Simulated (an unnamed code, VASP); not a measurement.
TaTe in VASP and in the unnamed code

```xyz
2
Lattice="3.4201 0.0000 0.0000 0.0000 3.4201 0.0000 0.0000 0.0000 3.4201" Properties=species:S:1:pos:R:3 pbc="T T T"
Ta    1.7068    1.7173    1.7347
Te    0.0600   -0.0057   -0.0065
```

Change from the starting cell: atoms moved at random, drawn with an rms of 0.05 Å.

Alike in both runs: task single point; functional PBE; k mesh 8 × 8 × 8; occupations fermi-dirac, width 0.05 eV; no spin polarisation.

|  | VASP | unnamed code |
| --- | --- | --- |
| version | VASP 6.6.1 | unnamed code |
| potentials or method | VASP PAW PBE potentials, release 64 (Ta_pv, Te), cutoff 500 eV | all-electron LAPW, scalar-relativistic |

|  | VASP | unnamed code | unnamed code less VASP |
| --- | --- | --- | --- |
| gap on the k mesh at the Fermi level (eV) | none | none | - |
| pressure (GPa) | 0.4 | 0.4 | +0.03 |
| traceless stress, the component that is largest in VASP (GPa) | -0.32 | -0.32 | -0.001 |
| rms of the force components (eV/Å) | 0.174 | 0.174 | 0.0000 |

Atom by atom the forces differ by 0.000 eV/Å (rms over components). A gap of «none» marks a metal or a gap that the smearing closes. The unnamed code ran all-electron here, and VASP with PAW potentials.

Neither program's run includes spin-orbit coupling.

Run times:

|  | VASP | unnamed code |
| --- | --- | --- |
| wall time | not given | 270 s |
| run on | 1 core | 1 thread |
| processor | Intel Xeon 6975P-C | Intel Xeon at 2.5 GHz (Skylake/Cascade Lake) |
| launch command | `mpirun -np 1 vasp_std > vasp.out` | `dft run input.yaml --threads 1 --pin off --max-ram 3072MiB --backend cpu --events-out ev --progress --plain --runs-dir out` |

Each time is that of a single run on a shared host, so it is rough. A time includes anything else that the run computed. The unnamed code was a development build.
